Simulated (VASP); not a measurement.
K2TaH6, 9 atoms in the cell. It takes space group I4/mmm (No. 139, tetragonal). The conventional cell has a = 6.310 Å, b = 6.310 Å, c = 6.488 Å, α = 90.00°, β = 90.00°, γ = 90.00°. K (site symmetry -4m2) has 12 H at 2.79 to 3.22 Å and 2 K at 3.24 Å and 4 Ta at 3.55 Å within 3.7 Å. Within 2.4 Å of Ta (site symmetry 4/mmm) lie 6 H at 1.84 to 2.27 Å. Within 2.4 Å of H (site symmetry m2m) lie 1 Ta at 1.84 Å. H (site symmetry 4mm) has 1 H at 1.95 Å and 1 Ta at 2.27 Å within 2.6 Å. The cell was generated, and may not be a known phase.

* Program: VASP 6.6.1
* Task: relaxation of cell and atoms
* Functional: PBE
* Potentials or basis: VASP PAW PBE potentials, release 64 (K_sv, Ta_pv, H)
* Cutoff: 600 eV
* k mesh: 4 × 4 × 4
* Occupations: gaussian, width 0.1 eV
* Spin: no spin polarisation
* Dipole correction: no
* Further INCAR settings: ALGO = Normal; EDIFF = 1e-06; IBRION = 2; EDIFFG = -0.04; NSW = 90; ISIF = 3

Potentials or basis: VASP PAW PBE potentials, release 64 (K_sv, Ta_pv, H).

Run with:

```bash
$ cat potpaw_PBE.64/K_sv/POTCAR potpaw_PBE.64/Ta_pv/POTCAR potpaw_PBE.64/H/POTCAR > POTCAR
$ mpirun -np 1 vasp_std > vasp.out
```

Hardware: 1 thread of Intel(R) Xeon(R) 6975P-C (Granite Rapids), with other jobs on the host.

**Question.** How long does it take, and how much memory?

**Answer.** Run time: 21 min on 1 thread of Intel(R) Xeon(R) 6975P-C (Granite Rapids) (shared host), peak memory 0.37 GiB. Counts: scf iterations 193, k points 13, ion steps 23.
